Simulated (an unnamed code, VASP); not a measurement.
# OsIF in VASP and in the unnamed code

```
CELL_PARAMETERS angstrom
3.67028 0.00000 0.00000
-1.83514 3.17856 0.00000
0.00000 0.00000 29.95423
ATOMIC_POSITIONS crystal
Os 0.33333 0.66667 0.29962
F 0.66667 0.33333 0.34597
I 0.66667 0.33333 0.25578
```

Alike in both runs: task single point; functional PBE; k mesh 12 × 12 × 1; no spin polarisation.

|  | VASP | unnamed code |
| --- | --- | --- |
| version | VASP 6.6.1 | unnamed code |
| potentials or method | VASP PAW PBE potentials, release 64 (Os, F, I) | plane waves, PAW |
| plane-wave cutoff (eV) | 520 | 420 |
| occupations | gaussian, width 0.01 eV | fixed |
| valence electrons in the cell | 22 | 40 |

```tsv
	VASP	unnamed code	unnamed code less VASP
gap on the k mesh at the Fermi level (eV)	0.78	0.78	-0.002
rms of the force components (eV/Å)	0.127	0.132	+0.0053
```

Atom by atom the forces differ by 0.007 eV/Å (rms over components). VASP's potentials hold 22 valence electrons a cell and the unnamed code's 40, so a difference there can come from the potentials and not from the codes.

Spin-orbit coupling is off throughout.

Run times:

|  | VASP | unnamed code |
| --- | --- | --- |
| wall time | not given | 9.3 s |
| run on | 1 core | 2 threads |
| processor | AMD EPYC 7R43 (Zen 3) | Arm Neoverse V2 |
| launch command | `mpirun -np 1 vasp_std > vasp.out` | `dft run input.yaml --threads 2 --pin off --max-ram 2764MiB --backend cpu --events-out ev --progress --plain --runs-dir out` |

Each time is that of a single run on a shared host, so it is rough. A time includes anything else that the run computed. The unnamed code was a development build. These times show the scale of the cost.
